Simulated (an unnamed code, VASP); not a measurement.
# Two plane-wave programs on ScAl3

INCAR

```
SYSTEM = ScAl3
PREC     = Accurate       ! precision mode
ENCUT    = 520            ! plane-wave cutoff, eV
EDIFF    = 1E-6           ! SCF threshold, eV
ISMEAR   = 0              ! smearing method
SIGMA    = 0.15           ! smearing width, eV
LREAL    = .FALSE.        ! projectors in reciprocal space
LASPH    = .TRUE.         ! aspherical terms in the spheres
NELM     = 80             ! most SCF steps
ALGO     = Fast           ! electronic algorithm
ISIF     = 2              ! what is computed and relaxed
LWAVE    = .FALSE.        ! write WAVECAR
LCHARG   = .TRUE.         ! write CHGCAR
GGA      = PS             ! functional
LELF     = .TRUE.         ! ELF
LVHAR    = .TRUE.       
NBANDS   = 30             ! bands
```

File KPOINTS:

```
Automatic mesh
0
G
  10 10 10
  0 0 0
```

File POSCAR:

```
ScAl3
1.0
   -4.0712986161      0.0000000000     -4.0712986161
    0.0000000000     -4.0712986161     -4.0712986161
   -4.0712986161     -4.0712986161      0.0000000000
Sc Al
2 6
Direct
    0.0000000000      0.0000000000      0.0000000000
    0.5000000000      0.5000000000      0.5000000000
    0.0036843281      0.4963156719      0.4963156719
    0.4963156719      0.0036843281      0.0036843281
    0.0036843281      0.4963156719      0.0036843281
    0.4963156719      0.0036843281      0.4963156719
    0.5073686563      0.5073686563     -0.0073686563
    0.9926313437      0.9926313437      0.5073686563
```

Input for the unnamed code:

```yaml
crystal:
  lattice:
    - [-4.0712986161, 0.0, -4.0712986161]
    - [0.0, -4.0712986161, -4.0712986161]
    - [-4.0712986161, -4.0712986161, 0.0]
  atoms:
    - { symbol: Sc, position: [0.0, 0.0, 0.0] }
    - { symbol: Sc, position: [0.5, 0.5, 0.5] }
    - { symbol: Al, position: [0.0036843281, 0.4963156719, 0.4963156719] }
    - { symbol: Al, position: [0.4963156719, 0.0036843281, 0.0036843281] }
    - { symbol: Al, position: [0.0036843281, 0.4963156719, 0.0036843281] }
    - { symbol: Al, position: [0.4963156719, 0.0036843281, 0.4963156719] }
    - { symbol: Al, position: [0.5073686563, 0.5073686563, -0.0073686563] }
    - { symbol: Al, position: [0.9926313437, 0.9926313437, 0.5073686563] }
basis:
  ecutwfc: 420
kpoints:
  mp_grid: { grid: [10, 10, 10] }
hamiltonian:
  xc: pbesol
scf:
  occupations: { method: gaussian, width: 0.15 }
output:
  forces: true
  stress: true
  eigenvalues: true
```

Change from the starting cell: mode 4 (152.5 1/cm) frozen in, largest displacement -0.060 Å.

Alike in both runs: task single point; functional PBEsol; k mesh 10 × 10 × 10; occupations gaussian, width 0.15 eV; no spin polarisation.

```csv
,VASP,unnamed code
version,VASP 6.6.1,unnamed code
potentials or method,"VASP PAW PBE potentials, release 64 (Sc_sv, Al)","scalar-relativistic, plane waves, PAW"
plane-wave cutoff (eV),520,420
valence electrons in the cell,40,40
```

|  | VASP | unnamed code | unnamed code less VASP |
| --- | --- | --- | --- |
| gap on the k mesh at the Fermi level (eV) | none | none | - |
| pressure (GPa) | 0.2 | 0.1 | -0.13 |
| traceless stress, the component that is largest in VASP (GPa) | -0.05 | -0.05 | +0.001 |
| rms of the force components (eV/Å) | 0.049 | 0.049 | -0.0002 |

VASP's potentials were made for PBE, not for PBEsol. Atom by atom the forces differ by 0.000 eV/Å (rms over components). A gap of «none» marks a metal or a gap that the smearing closes. With one functional, cell and mesh, what is left measures potentials, basis and numerics.

Time and hardware:

- unnamed code: 11 s of wall time on 2 threads of an Arm Neoverse V2, started by `dft run input.yaml --threads 2 --pin off --max-ram 5120MiB --backend cpu --events-out ev --progress --plain --runs-dir out`.

Each run was timed once on a shared host, so it is rough. A time includes anything else that the run computed. The unnamed code was a development build.
